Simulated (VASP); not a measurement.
# AgI (P6_3mc) in VASP: band structure with r2SCAN

Aim: the band structure of AgI with r2SCAN.

Program: VASP 6.6.1. These are calculated values, not measurements. Logs are shortened: lines on timing, memory, paths and dates and some standing lists are left out, and cuts for length are marked.

**1. The cell of the first run**

Symmetry: P6_3mc, No. 186, hexagonal system. Conventional cell: a = 4.590 Å, b = 4.590 Å, c = 7.520 Å, α = 90.00°, β = 90.00°, γ = 120.00°. I (site symmetry 3m) has 4 Ag at 2.78 to 2.82 Å within 3.7 Å. Ag (site symmetry 3m) has 4 I at 2.78 to 2.82 Å within 3.7 Å.

**2. Band structure, r2SCAN, non-collinear spin, zero start, spin-orbit coupling**

INCAR reads:

```
METAGGA = R2SCAN
LSORBIT = T
MAGMOM = 0 0 0 0 0 0 0 0 0 0 0 0
LORBIT = 11
ISMEAR = 0
SIGMA = 0.03
LWAVE = F
LCHARG = F
NBANDS = 84
PREC = Accurate
LASPH = T
LREAL = F
ALGO = Normal
EDIFF = 1E-7
NELM = 200
GGA_COMPAT = F
ENCUT = 500
EFERMI = MIDGAP
LMAXMIX = 4
LMIXTAU = T
KPAR = 8
```

KPOINTS reads:

```
Automatic mesh
0
Gamma
  7 7 4
  0 0 0
```

KPOINTS_OPT reads:

```
path GMKGALHA,LM,KH
32
line-mode
reciprocal
 0.0000000000  0.0000000000  0.0000000000  G
 0.5000000000  0.0000000000  0.0000000000  M

 0.5000000000  0.0000000000  0.0000000000  M
 0.3333333333  0.3333333333  0.0000000000  K

 0.3333333333  0.3333333333  0.0000000000  K
 0.0000000000  0.0000000000  0.0000000000  G

 0.0000000000  0.0000000000  0.0000000000  G
 0.0000000000  0.0000000000  0.5000000000  A

 0.0000000000  0.0000000000  0.5000000000  A
 0.5000000000  0.0000000000  0.5000000000  L

 0.5000000000  0.0000000000  0.5000000000  L
 0.3333333333  0.3333333333  0.5000000000  H

 0.3333333333  0.3333333333  0.5000000000  H
 0.0000000000  0.0000000000  0.5000000000  A

 0.5000000000  0.0000000000  0.5000000000  L
 0.5000000000  0.0000000000  0.0000000000  M

 0.3333333333  0.3333333333  0.0000000000  K
 0.3333333333  0.3333333333  0.5000000000  H
```

POSCAR reads:

```
AgI
1.0
    4.5900000000      0.0000000000      0.0000000000
   -2.2950000000      3.9750566034      0.0000000000
    0.0000000000      0.0000000000      7.5200000000
I Ag
2 2
Direct
    0.3333333333      0.6666666667      0.5000000000
    0.6666666667      0.3333333333      0.0000000000
    0.3333333333      0.6666666667      0.1300000000
    0.6666666667      0.3333333333      0.6300000000
```

Potentials or basis: VASP PAW PBE potentials, release 64 (I, Ag).

Run with:

```
$ cat potpaw_PBE.64/I/POTCAR potpaw_PBE.64/Ag/POTCAR > POTCAR
$ mpirun -np 8 vasp_ncl > vasp.out
```

OUTCAR:

```text
METAGGA = R2SCAN
   LSORBIT = T
   LORBIT = 11
   ISMEAR = 0
   PREC = Accurate
   LASPH = T
   LREAL = F
   EDIFF = 1E-7
   NELM = 200
   ENCUT = 500
   EFERMI = MIDGAP

 ion  position               nearest neighbor table
   1  0.333  0.667  0.500-   3 2.78   4 2.82   4 2.82   4 2.82
   2  0.667  0.333  0.000-   4 2.78   3 2.82   3 2.82   3 2.82
   3  0.333  0.667  0.130-   1 2.78   2 2.82   2 2.82   2 2.82
   4  0.667  0.333  0.630-   2 2.78   1 2.82   1 2.82   1 2.82

  LATTYP: Found a hexagonal cell.
 ALAT       =     4.5900000000
 C/A-ratio  =     1.6383442266

  Lattice vectors:

 A1 = (   4.5900000000,   0.0000000000,   0.0000000000)
 A2 = (  -2.2950000000,   3.9750566034,   0.0000000000)
 A3 = (   0.0000000000,   0.0000000000,   7.5200000000)

Analysis of symmetry for initial positions (statically):
=====================================================================
 Subroutine PRICEL returns:
 Original cell was already a primitive cell.

 Routine SETGRP: Setting up the symmetry group for a
 hexagonal supercell.

 Subroutine GETGRP returns: Found 12 space group operations
 (whereof  6 operations were pure point group operations)
 out of a pool of 24 trial point group operations.

The static configuration has the point symmetry C_3v.
 The point group associated with its full space group is C_6v.

Analysis of symmetry for dynamics (positions and initial velocities):
=====================================================================
 Subroutine PRICEL returns:
 Original cell was already a primitive cell.

 Routine SETGRP: Setting up the symmetry group for a
 hexagonal supercell.

 Subroutine GETGRP returns: Found 12 space group operations
 (whereof  6 operations were pure point group operations)
 out of a pool of 24 trial point group operations.

The dynamic configuration has the point symmetry C_3v.
 The point group associated with its full space group is C_6v.

Analysis of structural, dynamic, and magnetic symmetry:
=====================================================================
 Subroutine PRICEL returns:
 Original cell was already a primitive cell.

 Routine SETGRP: Setting up the symmetry group for a
 hexagonal supercell.

 Subroutine GETGRP returns: Found 12 space group operations
 (whereof  6 operations were pure point group operations)
 out of a pool of 24 trial point group operations.

The overall configuration has the point symmetry C_3v.
 The point group associated with its full space group is C_6v.

 Subroutine INISYM returns: Found 12 space group operations
 (whereof  6 operations are pure point group operations),
 and found     1 'primitive' translations

----------------------------------------------------------------------------------------

                                     Primitive cell

  volume of cell :     137.2062

  direct lattice vectors                    reciprocal lattice vectors
     4.590000000  0.000000000  0.000000000     0.217864924  0.125784372  0.000000000
    -2.295000000  3.975056603  0.000000000     0.000000000  0.251568745  0.000000000
     0.000000000  0.000000000  7.520000000     0.000000000  0.000000000  0.132978723

  length of vectors
     4.590000000  4.590000000  7.520000000     0.251568745  0.251568745  0.132978723

  position of ions in fractional coordinates (direct lattice)
     0.333333333  0.666666667  0.500000000
     0.666666667  0.333333333  0.000000000
     0.333333333  0.666666667  0.130000000
     0.666666667  0.333333333  0.630000000

  ion indices of the primitive-cell ions
   primitive index   ion index
                 1           1
                 2           2
                 3           3
                 4           4

----------------------------------------------------------------------------------------

 KPOINTS: Automatic mesh

Automatic generation of k-mesh.
 Grid dimensions read from file:
 generate k-points for:    7    7    4

 Generating k-lattice:

  Cartesian coordinates                     Fractional coordinates (reciprocal lattice)
     0.031123561  0.017969196  0.000000000     0.142857143  0.000000000  0.000000000
     0.000000000  0.035938392  0.000000000     0.000000000  0.142857143  0.000000000
     0.000000000  0.000000000  0.033244681     0.000000000  0.000000000  0.250000000

  Length of vectors
     0.035938392  0.035938392  0.033244681

  Shift w.r.t. Gamma in fractional coordinates (k-lattice)
     0.000000000  0.000000000  0.000000000

[... 57 lines left out ...]
   ISYM   =      2    0-nonsym 1-usesym 2-fastsym
   POTIM  = 0.5000    time-step for ionic-motion
   TEBEG  =    0.0;   TEEND  =   0.0 temperature during run

   SCALEE = 1.0000    scale energy and forces
   PSTRESS=    0.0 pullay stress
   NELECT =      36.0000    total number of electrons
   NUPDOWN=      -1.0000    fix difference up-down
   EMIN   =  10.00;   EMAX   =-10.00  energy-range for DOS
   EFERMI =   0.00;   METHOD = MIDGAP
   ISMEAR =     0;   SIGMA  =   0.03  broadening in eV -4-tet -1-fermi 0-gaus
   EFERMI_NEDOS =   21; number of points for ismear=-14 and -15
   IALGO  =     38    algorithm
   IMIX   =      4    mixing-type and parameters
     AMIX     =   0.40;   BMIX     =  1.00
     AMIX_MAG =   1.60;   BMIX_MAG =  1.00
  volume/ion in A,a.u.               =      34.30       231.48
  Fermi-wavevector in a.u.,A,eV,Ry     =   1.048056  1.980538 14.944923  1.098421
  Thomas-Fermi vector in A             =   2.182962
   LORBIT       =     11    0 simple, 1 ext, 2 COOP (PROOUT), +10 PAW based schemes
   METAGGA = R2SCAN    functional components
   LHFCALC =     F    Hartree Fock is set to
   AEXX    =    0.0000 exact exchange contribution
   IVDW    =     0    specifies the selected vdW correction
   LEPSILON=     F    determine dielectric tensor
   LRPA    =     F    only Hartree local field effects (RPA)

   CSHIFT  =0.1000    complex shift for real part using Kramers Kronig

   OMEGAMAX=  -1.0    maximum frequency
 Gauss-broadening in eV      SIGMA  =   0.03
  energy-cutoff  :      500.00
  volume of cell :      137.21
 maximum number of plane-waves:      7050
 NGX is ok and might be reduce to    36
   NGX = 17   NGY = 17   NGZ = 27

 number of electron      36.0000011 magnetization       0.0000000      0.0000000      0.0000000

 number of electron      36.0000011 magnetization       0.0000000     -0.0000000      0.0000000

 number of electron      36.0000011 magnetization      -0.0000000     -0.0000000      0.0000000

 Free energy of the ion-electron system (eV)
  ---------------------------------------------------
  ext. energy  EPLUGINS =         0.00000000
  ---------------------------------------------------
  free energy    TOTEN  =       -93.31844044 eV

  energy without entropy =      -93.31844044  energy(sigma->0) =      -93.31844044

 E-fermi :   3.8772     XC(G=0):  -8.9329

 val. band max:        3.0673966465   @ k =   0.0000   0.0000   0.0000
 cond. band min:       4.6870121140   @ k =   0.0000   0.0000   0.0000
 fundamental gap:      1.6196154675
 Fermi energy:         3.8772043803

 k-point     1 :       0.0000    0.0000    0.0000
  band No.  band energies     occupation
      1     -10.3415      1.00000
      2     -10.3415      1.00000
      3     -10.0348      1.00000
      4     -10.0348      1.00000
      5      -1.5937      1.00000
      6      -1.5937      1.00000
[... 1213 lines left out ...]
     47       9.8425      0.00000
     48       9.8623      0.00000

 [... further k-points ...]

 [bands above 48 left out]

------------------------ aborting loop because EDIFF is reached ----------------------------------------

  FORCE on cell =-STRESS in cart. coord.  units (eV):
  Direction    XX          YY          ZZ          XY          YZ          ZX
  --------------------------------------------------------------------------------------
  -------------------------------------------------------------------------------------
  Total        0.7552670      0.7552670      1.2720068      0.0000000     -0.0000000      0.0000000
  in kB        8.8193640      8.8193640     14.8534104      0.0000000     -0.0000000      0.0000000
  external PRESSURE =      10.8307128 kB  Pullay stress =       0.0000000 kB

 VOLUME and BASIS-vectors are now :
 -----------------------------------------------------------------------------
  energy-cutoff  :      500.00
  volume of cell :      137.21
      direct lattice vectors                 reciprocal lattice vectors
     4.590000000  0.000000000  0.000000000     0.217864924  0.125784372  0.000000000
    -2.295000000  3.975056603  0.000000000     0.000000000  0.251568745  0.000000000
     0.000000000  0.000000000  7.520000000     0.000000000  0.000000000  0.132978723

 POSITION                                       TOTAL-FORCE (eV/Angst)
 -----------------------------------------------------------------------------------
     -0.00000      2.65004      3.76000         0.000000     -0.000000      0.079662
      2.29500      1.32502      0.00000        -0.000000      0.000000      0.079662
     -0.00000      2.65004      0.97760         0.000000      0.000000     -0.079662
      2.29500      1.32502      4.73760        -0.000000     -0.000000     -0.079662
 -----------------------------------------------------------------------------------
    total drift:                                0.000000     -0.000000     -0.000803

  FREE ENERGIE OF THE ION-ELECTRON SYSTEM (eV)
  ---------------------------------------------------
  free  energy   TOTEN  =       -93.3184404416 eV

  energy  without entropy=      -93.3184404416  energy(sigma->0) =      -93.31844044

 Spin-Orbit-Coupling matrix elements

 Ion:    1  E_soc:     -0.2425955
 l=   1
     0.0000000    -0.0402998    -0.0403791
    -0.0402998     0.0000000    -0.0402998
    -0.0403791    -0.0402998     0.0000000
 l=   2
     0.0000000    -0.0000172     0.0000000    -0.0000172    -0.0000910
    -0.0000172     0.0000000    -0.0000744    -0.0000106    -0.0000172
     0.0000000    -0.0000744     0.0000000    -0.0000744     0.0000000
    -0.0000172    -0.0000106    -0.0000744     0.0000000    -0.0000172
    -0.0000910    -0.0000172     0.0000000    -0.0000172     0.0000000
 l=   3
     0.0000000     0.0000000     0.0000000     0.0000000     0.0000000     0.0000000     0.0000000
     0.0000000     0.0000000     0.0000000     0.0000000     0.0000000     0.0000000     0.0000000
     0.0000000     0.0000000     0.0000000     0.0000000     0.0000000     0.0000000     0.0000000
     0.0000000     0.0000000     0.0000000     0.0000000     0.0000000     0.0000000     0.0000000
[... 49 lines left out ...]
 l=   2
     0.0000000    -0.0010866     0.0000000    -0.0010866    -0.0044363
    -0.0010866     0.0000000    -0.0033311    -0.0010597    -0.0010866
     0.0000000    -0.0033311     0.0000000    -0.0033311     0.0000000
    -0.0010866    -0.0010597    -0.0033311     0.0000000    -0.0010866
    -0.0044363    -0.0010866     0.0000000    -0.0010866     0.0000000
 l=   3
     0.0000000     0.0000000     0.0000000     0.0000000     0.0000000     0.0000000     0.0000000
     0.0000000     0.0000000     0.0000000     0.0000000     0.0000000     0.0000000     0.0000000
     0.0000000     0.0000000     0.0000000     0.0000000     0.0000000     0.0000000     0.0000000
     0.0000000     0.0000000     0.0000000     0.0000000     0.0000000     0.0000000     0.0000000
     0.0000000     0.0000000     0.0000000     0.0000000     0.0000000     0.0000000     0.0000000
     0.0000000     0.0000000     0.0000000     0.0000000     0.0000000     0.0000000     0.0000000
     0.0000000     0.0000000     0.0000000     0.0000000     0.0000000     0.0000000     0.0000000

 total charge

# of ion       s       p       d       tot
------------------------------------------
    1        1.498   2.811   0.035   4.344
    2        1.498   2.811   0.035   4.344
    3        0.303   0.221   9.313   9.837
    4        0.303   0.221   9.313   9.837
--------------------------------------------------
tot          3.602   6.065  18.695  28.362

 magnetization (x)

# of ion       s       p       d       tot
------------------------------------------
    1        0.000  -0.000   0.000  -0.000
    2        0.000   0.000  -0.000   0.000
    3       -0.000  -0.000  -0.000  -0.000
    4        0.000   0.000   0.000   0.000
--------------------------------------------------
tot         -0.000   0.000  -0.000  -0.000

 magnetization (y)

# of ion       s       p       d       tot
------------------------------------------
    1        0.000   0.000   0.000   0.000
    2        0.000   0.000   0.000   0.000
    3        0.000  -0.000   0.000  -0.000
    4        0.000   0.000  -0.000  -0.000
--------------------------------------------------
tot          0.000  -0.000  -0.000  -0.000

 magnetization (z)

# of ion       s       p       d       tot
------------------------------------------
    1       -0.000   0.000   0.000   0.000
    2        0.000   0.000   0.000   0.000
    3        0.000   0.000  -0.000  -0.000
    4       -0.000   0.000  -0.000  -0.000
--------------------------------------------------
tot         -0.000   0.000  -0.000  -0.000
```

Run time: 26 min. Hardware: 8 MPI ranks of Intel Xeon Platinum 8559C (Emerald Rapids), shared host; peak memory 1.2 GiB.

What came out:

| Property | Result |
| --- | --- |
| Free energy | -93.3184 eV |
| Pressure | 1.1 GPa |
| Largest force | 0.080 eV/Å |
| Net moment | 0.00 μB per cell |
| Valence electrons inside the program's atomic spheres | I 4.34; Ag 9.84 |

Forces in eV/Å, atoms in the order of the input:
```
I    0.000  0.000  0.080
I    0.000  0.000  0.080
Ag   0.000  0.000 -0.080
Ag   0.000  0.000 -0.080
```

Moments on the atoms (μB; x, y, z):
```
I   0.00 0.00 0.00
I   0.00 0.00 0.00
Ag  0.00 0.00 0.00
Ag  0.00 0.00 0.00
```

Caveat: the PAW data sets were made with another functional, which shifts forces and pressure a little.
